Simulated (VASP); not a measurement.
Runs of VASP 6.6.1 on KRe3. The structure is that of space group Fm-3m (No. 225), or close to it. The cells are those of the table. 

```tsv
task	cell	k mesh	gap on the mesh (eV)	pressure (GPa)	relaxed volume (Å³/atom)
single point	a = 4.491 Å, angles 60.0°, 4 atoms	5 × 5 × 5	none	0.4	-
single point	a = 4.469 Å, angles 60.0°, 4 atoms	6 × 6 × 6	none	(a)	-
single point	a = 4.514 Å, angles 60.0°, 4 atoms	6 × 6 × 6	none	-2.7	-
relaxation of cell and atoms	relaxed from a = 4.491 Å, angles 60.0°, 4 atoms	6 × 6 × 6	none	0.0	16.04
relaxation of cell and atoms	relaxed from a = 5.480 Å, angles 60.0°, 4 atoms	5 × 5 × 5	none	0.0	16.04
```

Alike in all rows: level PBE+D3(BJ); potentials or basis VASP PAW PBE potentials, release 64 (K_sv, Re); no spin polarisation; cutoff (eV) 600; smearing gaussian 0.1 eV.

Problem. Estimate the missing entries.

Solution. (a) 3.7.

Caveats: spin-orbit coupling is left out, which moves the levels of the heavy elements; the cell stands under pressure (at least some runs); the volume moved by over 15 % at a fixed basis, so the end points are rough (at least some runs).

A k mesh can miss the band edges, and the runs leave out spin-orbit coupling on Re.

A gap of «none» marks levels without a gap at the run's occupations.

Wall times with 4 atoms in the input: PBE+D3(BJ) single point (3 runs), 25 to 48 s each; PBE+D3(BJ) cell relaxation (2 runs), 2.1 to 10 min each. They ran on one MPI rank of various Intel Xeon processors. Launch command: `mpirun -np 1 vasp_std > vasp.out`. The times give a sense of scale, and aren't a controlled comparison. The hosts were shared with other jobs, which can slow a run.
